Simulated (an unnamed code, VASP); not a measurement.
**CdS in VASP and in the unnamed code**

```
Cd S
1.0
     4.24165    0.00000    0.00000
    -2.12082    3.60665    0.00000
     0.00000    0.00000    6.76601
Cd S
2 2
Direct
  0.33320 0.66639 0.99797
  0.66680 0.33361 0.49797
  0.33070 0.66140 0.37703
  0.66930 0.33860 0.87703
```

Change from the starting cell: uniaxial_x strain +1.9%.

Alike in both runs: task single point; functional r2SCAN; k mesh 12 × 12 × 4; no spin polarisation.

|  | VASP | unnamed code |
| --- | --- | --- |
| version | VASP 6.6.1 | unnamed code |
| potentials or method | VASP PAW PBE potentials, release 64 (Cd, S) | plane waves, PAW |
| plane-wave cutoff (eV) | 520 | 500 |
| occupations | gaussian, width 0.01 eV | fixed |
| valence electrons in the cell | 36 | 52 |

```tsv
	VASP	unnamed code	unnamed code less VASP
gap on the k mesh at the Fermi level (eV)	1.57	1.57	+0.006
pressure (GPa)	-0.8	-1.1	-0.29
traceless stress, the component that is largest in VASP (GPa)	-0.46	-0.45	+0.005
```

VASP's potentials were made for PBE, not for r2SCAN. VASP's potentials hold 36 valence electrons a cell and the unnamed code's 52, so a difference there can come from the potentials and not from the codes.
